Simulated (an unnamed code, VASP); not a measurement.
## Al2Ru in VASP and in the unnamed code

Contents of POSCAR:

```
Al2Ru
1.0
   -1.5807629707      1.5969807111      4.2558240651
    1.5463810982     -1.5467208207      4.2245396220
    1.5614469953      1.5274048453     -4.2372475064
Al Ru
2 1
Direct
    0.6367552543      0.6869735162      0.0161113137
    0.3120922035      0.3647170365      0.0264437770
    0.0003896391     -0.0061878737      0.0201273540
```

File INCAR.step1:

```
PREC = Accurate
ENCUT = 520
ISMEAR = 0
SIGMA = 0.1
LREAL = F
LASPH = T
NELM = 80
NBANDS = 17
GGA = PE
ALGO = Normal
EDIFF = 1E-4
LWAVE = T
LCHARG = F
```

Contents of INCAR.step2:

```
PREC = Accurate
ENCUT = 520
EDIFF = 1E-6
ISMEAR = 0
SIGMA = 0.1
LREAL = F
LASPH = T
NELM = 80
ALGO = Normal
ISIF = 2
LWAVE = F
LCHARG = F
METAGGA = R2SCAN
LMIXTAU = T
NBANDS = 17
ISTART = 1
```

File KPOINTS:

```
Automatic mesh
0
Gamma
  10 10 12
```

Input for the unnamed code:

```yaml
crystal:
  lattice:
    - [-1.5807629707, 1.5969807111, 4.2558240651]
    - [1.5463810982, -1.5467208207, 4.224539622]
    - [1.5614469953, 1.5274048453, -4.2372475064]
  atoms:
    - { symbol: Al, position: [0.6367552543, 0.6869735162, 0.0161113137] }
    - { symbol: Al, position: [0.3120922035, 0.3647170365, 0.026443777] }
    - { symbol: Ru, position: [0.0003896391, -0.0061878737, 0.020127354] }
basis:
  ecutwfc: 600
kpoints:
  mp_grid: { grid: [10, 10, 12] }
hamiltonian:
  xc: r2scan
scf:
  occupations: { method: gaussian, width: 0.1 }
output:
  forces: true
  stress: true
  eigenvalues: true
```

Change from the starting cell: ecut displaced: 600 eV.

Alike in both runs: task single point; functional r2SCAN; k mesh 10 × 10 × 12; occupations gaussian, width 0.1 eV; no spin polarisation.

```csv
,VASP,unnamed code
version,VASP 6.6.1,unnamed code
potentials or method,"VASP PAW PBE potentials, release 64 (Al, Ru_pv)","scalar-relativistic, plane waves, PAW"
plane-wave cutoff (eV),520,600
valence electrons in the cell,20,22
```

```tsv
	VASP	unnamed code	unnamed code less VASP
gap on the k mesh at the Fermi level (eV)	0.14	0.14	-0.004
least direct gap on the mesh (eV)	0.66	0.66	-0.005
pressure (GPa)	-0.1	0.0	+0.11
traceless stress, the component that is largest in VASP (GPa)	-3.99	-3.93	+0.053
rms of the force components (eV/Å)	0.595	0.596	+0.0007
```

VASP's potentials were made for PBE, not for r2SCAN. Atom by atom the forces differ by 0.008 eV/Å (rms over components). The functional is the same, so the differences come from potentials, cutoffs and numerics. VASP's potentials hold 20 valence electrons a cell and the unnamed code's 22, so a difference there can come from the potentials and not from the codes.

Cost of the runs:

|  | VASP | unnamed code |
| --- | --- | --- |
| wall time | not given | 28 s |
| run on | 1 core | 1 thread |
| processor | Intel Xeon Platinum 8259CL (Skylake/Cascade Lake) | AMD EPYC 9R45 (Zen 5) |
| launch command | `mpirun -np 1 vasp_std > vasp.out` | `dft run input.yaml --threads 1 --pin off --max-ram 2560MiB --backend cpu --events-out ev --progress --plain --runs-dir out` |

Each time is that of a single run on a shared host, so it is rough. A run may also have computed things that aren't shown. The unnamed code was a development build.
